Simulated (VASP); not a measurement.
# TiRh (Pm-3m) in VASP: relaxation of cell and atoms with LDA

Aim: the relaxation of cell and atoms of TiRh with LDA.

All numbers are computed with VASP 6.6.1; they aren't measurements. Logs are shortened: lines on timing, memory, paths and dates and some standing lists are left out, and cuts for length are marked.

## Step 1: The cell of the first run

Symmetry: Pm-3m, No. 221, cubic system. The conventional cell has a = 3.115 Å, b = 3.115 Å, c = 3.115 Å, α = 90.00°, β = 90.00°, γ = 90.00°. Ti (site symmetry m-3m) has 8 Rh at 2.70 Å and 6 Ti at 3.12 Å within 3.6 Å. Within 3.6 Å of Rh (site symmetry m-3m) lie 8 Ti at 2.70 Å and 6 Rh at 3.12 Å.

## Step 2: Relaxation of cell and atoms, LDA

INCAR

```
SYSTEM = TiRh
PREC = Accurate
ENCUT = 500
EDIFF = 1E-7
ISMEAR = 0
SIGMA = 0.05
LREAL = .FALSE.
LASPH = .TRUE.
NELM = 120
ALGO = Normal
ISIF = 3
LWAVE = .FALSE.
LCHARG = .FALSE.
GGA = CA
IBRION = 2
NSW = 80
EDIFFG = -0.01
GGA_COMPAT = .FALSE.
NELMIN = 4
```

KPOINTS

```
regular mesh
0
G
  7 7 7
  0 0 0
```

POSCAR

```
TiRh
1.0
    3.1152000000      0.0000000000      0.0000000000
    0.0000000000      3.1152000000      0.0000000000
    0.0000000000      0.0000000000      3.1152000000
Ti Rh
1 1
Direct
    0.5000000000      0.5000000000      0.5000000000
    0.0000000000      0.0000000000      0.0000000000
```

Potentials or basis: VASP PAW LDA potentials, release 64 (Ti_sv, Rh_pv).

Started as:

```console
> cat potpaw_LDA.64/Ti_sv/POTCAR potpaw_LDA.64/Rh_pv/POTCAR > POTCAR
> mpirun -np 1 vasp_std > vasp.out
```

OUTCAR:

```text
SYSTEM = TiRh
   PREC = Accurate
   ENCUT = 500
   EDIFF = 1E-7
   ISMEAR = 0
   LREAL = .FALSE.
   LASPH = .TRUE.
   NELM = 120
   ISIF = 3
   GGA = CA
   IBRION = 2
   NSW = 80
   EDIFFG = -0.01
   NELMIN = 4

 ion  position               nearest neighbor table
   1  0.500  0.500  0.500-   2 2.70   2 2.70   2 2.70   2 2.70   2 2.70   2 2.70   2 2.70   2 2.70

   2  0.000  0.000  0.000-   1 2.70   1 2.70   1 2.70   1 2.70   1 2.70   1 2.70   1 2.70   1 2.70

  LATTYP: Found a simple cubic cell.
 ALAT       =     3.1152000000

  Lattice vectors:

 A1 = (   3.1152000000,   0.0000000000,   0.0000000000)
 A2 = (   0.0000000000,   3.1152000000,   0.0000000000)
 A3 = (   0.0000000000,   0.0000000000,   3.1152000000)

Analysis of symmetry for initial positions (statically):
=====================================================================
 Subroutine PRICEL returns:
 Original cell was already a primitive cell.

 Routine SETGRP: Setting up the symmetry group for a
 simple cubic supercell.

 Subroutine GETGRP returns: Found 48 space group operations
 (whereof 48 operations were pure point group operations)
 out of a pool of 48 trial point group operations.

The static configuration has the point symmetry O_h .

Analysis of symmetry for dynamics (positions and initial velocities):
=====================================================================
 Subroutine PRICEL returns:
 Original cell was already a primitive cell.

 Routine SETGRP: Setting up the symmetry group for a
 simple cubic supercell.

 Subroutine GETGRP returns: Found 48 space group operations
 (whereof 48 operations were pure point group operations)
 out of a pool of 48 trial point group operations.

The dynamic configuration has the point symmetry O_h .

 Subroutine INISYM returns: Found 48 space group operations
 (whereof 48 operations are pure point group operations),
 and found     1 'primitive' translations

----------------------------------------------------------------------------------------

                                     Primitive cell

  volume of cell :      30.2314

  direct lattice vectors                    reciprocal lattice vectors
     3.115200000  0.000000000  0.000000000     0.321006677  0.000000000  0.000000000
     0.000000000  3.115200000  0.000000000     0.000000000  0.321006677  0.000000000
     0.000000000  0.000000000  3.115200000     0.000000000  0.000000000  0.321006677

  length of vectors
     3.115200000  3.115200000  3.115200000     0.321006677  0.321006677  0.321006677

  position of ions in fractional coordinates (direct lattice)
     0.500000000  0.500000000  0.500000000
     0.000000000  0.000000000  0.000000000

  ion indices of the primitive-cell ions
   primitive index   ion index
                 1           1
                 2           2

----------------------------------------------------------------------------------------

 KPOINTS: regular mesh

Automatic generation of k-mesh.
 Grid dimensions read from file:
 generate k-points for:    7    7    7

 Generating k-lattice:

  Cartesian coordinates                     Fractional coordinates (reciprocal lattice)
     0.045858097  0.000000000  0.000000000     0.142857143  0.000000000  0.000000000
     0.000000000  0.045858097  0.000000000     0.000000000  0.142857143  0.000000000
     0.000000000  0.000000000  0.045858097     0.000000000  0.000000000  0.142857143

  Length of vectors
     0.045858097  0.045858097  0.045858097

  Shift w.r.t. Gamma in fractional coordinates (k-lattice)
     0.000000000  0.000000000  0.000000000

 Subroutine IBZKPT returns following result:
 ===========================================

 Found     20 irreducible k-points:

 Following reciprocal coordinates:
            Coordinates               Weight
  0.000000  0.000000  0.000000      1.000000
  0.142857  0.000000  0.000000      6.000000
  0.285714  0.000000  0.000000      6.000000
  0.428571  0.000000  0.000000      6.000000
  0.142857  0.142857  0.000000     12.000000
  0.285714  0.142857  0.000000     24.000000
[... 12 lines left out ...]
  0.428571  0.428571  0.285714     24.000000
  0.428571  0.428571  0.428571      8.000000
   k-points           NKPTS =     20   k-points in BZ     NKDIM =     20   number of bands    NBANDS=     17
   number of dos      NEDOS =    301   number of ions     NIONS =      2
   total plane-waves  NPLWV =  13824
   dimension x,y,z NGX =    24 NGY =   24 NGZ =   24
   dimension x,y,z NGXF=    48 NGYF=   48 NGZF=   48
   ions per type =               1   1
   NGX,Y,Z   is equivalent  to a cutoff of  12.81, 12.81, 12.81 a.u.
   NGXF,Y,Z  is equivalent  to a cutoff of  25.62, 25.62, 25.62 a.u.
 SYSTEM =  TiRh
   PREC   = accura    normal or accurate (medium, high low for compatibility)
   ISTART =      0    job   : 0-new  1-cont  2-samecut
   ICHARG =      2    charge: 1-file 2-atom 10-const
   ISPIN  =      1    spin polarized calculation?
   LNONCOLLINEAR =      F non collinear calculations
   LSORBIT =      F    spin-orbit coupling
   LASPH  =      T    aspherical Exc in radial PAW
   ENCUT  =  500.0 eV  36.75 Ry    6.06 a.u.   5.68  5.68  5.68*2*pi/ulx,y,z
   NELM   =    120;   NELMIN=  4; NELMDL= -5     # of ELM steps
   EDIFF  = 0.1E-06   stopping-criterion for ELM
   LREAL  =      F    real-space projection
   EDIFFG = -.1E-01   stopping-criterion for IOM
   NSW    =     80    number of steps for IOM
   IBRION =      2    ionic relax: 0-MD 1-quasi-New 2-CG
   NFREE  =      1    steps in history (QN), initial steepest desc. (CG)
   ISIF   =      3    stress and relaxation
   ISYM   =      2    0-nonsym 1-usesym 2-fastsym
   POTIM  = 0.5000    time-step for ionic-motion
   TEBEG  =    0.0;   TEEND  =   0.0 temperature during run
   PSTRESS=    0.0 pullay stress
   NELECT =      27.0000    total number of electrons
   NUPDOWN=      -1.0000    fix difference up-down
   EMIN   =  10.00;   EMAX   =-10.00  energy-range for DOS
   EFERMI =   0.00;   METHOD = LEGACY
   ISMEAR =     0;   SIGMA  =   0.05  broadening in eV -4-tet -1-fermi 0-gaus
   EFERMI_NEDOS =   21; number of points for ismear=-14 and -15
   IALGO  =     38    algorithm
   IMIX   =      4    mixing-type and parameters
     AMIX     =   0.40;   BMIX     =  1.00
     AMIX_MAG =   1.60;   BMIX_MAG =  1.00
  volume/ion in A,a.u.               =      15.12       102.01
  Fermi-wavevector in a.u.,A,eV,Ry     =   1.576559  2.979264 33.817789  2.485537
  Thomas-Fermi vector in A             =   2.677374
   LORBIT       =      0    0 simple, 1 ext, 2 COOP (PROOUT), +10 PAW based schemes
   GGA     = CA    functional components
   LHFCALC =     F    Hartree Fock is set to
   AEXX    =    0.0000 exact exchange contribution
   IVDW    =     0    specifies the selected vdW correction
   LEPSILON=     F    determine dielectric tensor
   LRPA    =     F    only Hartree local field effects (RPA)
 conjugate gradient relaxation of ions
 non-spin polarized calculation
 Gauss-broadening in eV      SIGMA  =   0.05
  energy-cutoff  :      500.00
  volume of cell :       30.23
 maximum number of plane-waves:       780
 NGX is ok and might be reduce to    24

--------------------------------------- Ionic step        1  -------------------------------------------

 number of electron      27.0000005 magnetization

 Free energy of the ion-electron system (eV)
  ---------------------------------------------------
  ext. energy  EPLUGINS =         0.00000000
  ---------------------------------------------------
  free energy    TOTEN  =       -18.59933302 eV

  energy without entropy =      -18.59156841  energy(sigma->0) =      -18.59545072

------------------------ aborting loop because EDIFF is reached ----------------------------------------

  FORCE on cell =-STRESS in cart. coord.  units (eV):
  Direction    XX          YY          ZZ          XY          YZ          ZX
  --------------------------------------------------------------------------------------
  -------------------------------------------------------------------------------------
  Total       -2.4855591     -2.4855591     -2.4855591     -0.0000000     -0.0000000     -0.0000000
  in kB     -131.7276292   -131.7276292   -131.7276292     -0.0000000     -0.0000000     -0.0000000
  external PRESSURE =    -131.7276292 kB  Pullay stress =       0.0000000 kB

 VOLUME and BASIS-vectors are now :
 -----------------------------------------------------------------------------
  energy-cutoff  :      500.00
  volume of cell :       30.23
      direct lattice vectors                 reciprocal lattice vectors
     3.115200000  0.000000000  0.000000000     0.321006677  0.000000000  0.000000000
     0.000000000  3.115200000  0.000000000     0.000000000  0.321006677  0.000000000
     0.000000000  0.000000000  3.115200000     0.000000000  0.000000000  0.321006677

 POSITION                                       TOTAL-FORCE (eV/Angst)
 -----------------------------------------------------------------------------------
      1.55760      1.55760      1.55760         0.000000      0.000000      0.000000
      0.00000      0.00000      0.00000         0.000000      0.000000      0.000000
 -----------------------------------------------------------------------------------
    total drift:                                0.000000      0.000000     -0.000000

  FREE ENERGIE OF THE ION-ELECTRON SYSTEM (eV)
  ---------------------------------------------------
  free  energy   TOTEN  =       -18.5993330225 eV
[... 53 lines left out ...]
 VOLUME and BASIS-vectors are now :
 -----------------------------------------------------------------------------
  energy-cutoff  :      500.00
  volume of cell :       28.23
      direct lattice vectors                 reciprocal lattice vectors
     3.044906297 -0.000000000 -0.000000000     0.328417331  0.000000000 -0.000000000
    -0.000000000  3.044906297 -0.000000000     0.000000000  0.328417331  0.000000000
     0.000000000 -0.000000000  3.044906297     0.000000000  0.000000000  0.328417331

 POSITION                                       TOTAL-FORCE (eV/Angst)
 -----------------------------------------------------------------------------------
      1.52245      1.52245      1.52245        -0.000000     -0.000000      0.000000
      0.00000      0.00000      0.00000         0.000000      0.000000      0.000000
 -----------------------------------------------------------------------------------
    total drift:                                0.000000      0.000000     -0.000000

  FREE ENERGIE OF THE ION-ELECTRON SYSTEM (eV)
  ---------------------------------------------------
  free  energy   TOTEN  =       -18.6897606368 eV

  energy  without entropy=      -18.6839013666  energy(sigma->0) =      -18.68683100

--------------------------------------- Ionic step        4  -------------------------------------------

 number of electron      27.0000007 magnetization

 Free energy of the ion-electron system (eV)
  ---------------------------------------------------
  ext. energy  EPLUGINS =         0.00000000
  ---------------------------------------------------
  free energy    TOTEN  =       -18.68986490 eV

  energy without entropy =      -18.68409598  energy(sigma->0) =      -18.68698044

 E-fermi :  11.5552     XC(G=0): -13.5154

 val. band max:       11.5227480063   @ k =   0.2857   0.1429   0.0000
 cond. band min:      11.5899182359   @ k =   0.4286   0.2857   0.2857
 fundamental gap:      0.0671702296
 Fermi energy:        11.5552360659

 k-point     1 :       0.0000    0.0000    0.0000
  band No.  band energies     occupation
      1     -45.2270      2.00000
      2     -35.2625      2.00000
      3     -35.2625      2.00000
      4     -35.2625      2.00000
      5     -21.7338      2.00000
      6     -21.7338      2.00000
[... 9 lines left out ...]
     16      14.2088      0.00000
     17      14.2088      0.00000

 k-point     2 :       0.1429    0.0000    0.0000
  band No.  band energies     occupation
      1     -45.2232      2.00000
      2     -35.2813      2.00000
      3     -35.2600      2.00000
      4     -35.2600      2.00000
      5     -21.7867      2.00000
      6     -21.7329      2.00000
[... 9 lines left out ...]
     16      13.5925      0.00000
     17      13.5925      0.00000
[... 371 lines left out ...]
 VOLUME and BASIS-vectors are now :
 -----------------------------------------------------------------------------
  energy-cutoff  :      500.00
  volume of cell :       28.17
      direct lattice vectors                 reciprocal lattice vectors
     3.042880546 -0.000000000 -0.000000000     0.328635970  0.000000000 -0.000000000
    -0.000000000  3.042880546 -0.000000000     0.000000000  0.328635970  0.000000000
     0.000000000 -0.000000000  3.042880546     0.000000000  0.000000000  0.328635970

 POSITION                                       TOTAL-FORCE (eV/Angst)
 -----------------------------------------------------------------------------------
      1.52144      1.52144      1.52144        -0.000000     -0.000000      0.000000
      0.00000      0.00000      0.00000         0.000000      0.000000      0.000000
 -----------------------------------------------------------------------------------
    total drift:                                0.000000      0.000000     -0.000000

  FREE ENERGIE OF THE ION-ELECTRON SYSTEM (eV)
  ---------------------------------------------------
  free  energy   TOTEN  =       -18.6898649049 eV

  energy  without entropy=      -18.6840959823  energy(sigma->0) =      -18.68698044

 reached required accuracy - stopping structural energy minimisation
```

It took 14 s on 1 thread of Intel Xeon 8481C, shared host; peak memory 0.14 GiB.

Results:

* Free energy: -18.6899 eV
* Relaxed volume: 14.09 Å³/atom
* Relaxed cell: a = 3.043 Å, b = 3.043 Å, c = 3.043 Å, α = 90.00°, β = 90.00°, γ = 90.00°
* Space group after relaxing (to 0.1 Å): Pm-3m (No. 221)
* Energy gained by relaxing: 45.3 meV/atom
* Ionic steps: 4
* Pressure after relaxing: -0.1 GPa
* Band gap on the k mesh: zero (an odd number of electrons rules out a gap without spin polarisation)

Step by step:
```tsv
step	energy change (eV)	largest force (eV/Å)	pressure (GPa)	volume (Å³)
1	0.0000	0.0000	-13.17	30.23
2	0.1882	0.0000	32.58	25.11
3	-0.0904	0.0000	-0.51	28.23
4	-0.0905	0.0000	-0.10	28.17
```

Final structure:
```
Ti Rh
1.0
     3.04288    0.00000    0.00000
     0.00000    3.04288    0.00000
     0.00000    0.00000    3.04288
Ti Rh
1 1
Direct
  0.50000 0.50000 0.50000
  0.00000 0.00000 0.00000
```

Levels at points of the mesh, in eV from the Fermi level:
| k point | band 9 | band 10 | band 11 | band 12 | band 13 | band 14 | band 15 | band 16 | band 17 |
| --- | --- | --- | --- | --- | --- | --- | --- | --- | --- |
| (0.00, 0.00, 0.00) | -5.73 | -5.73 | -2.61 | -2.61 | -2.61 | 0.80 | 0.80 | 2.65 | 2.65 |

The gap in the log of VASP goes by the Fermi energy; the results here count the filled bands.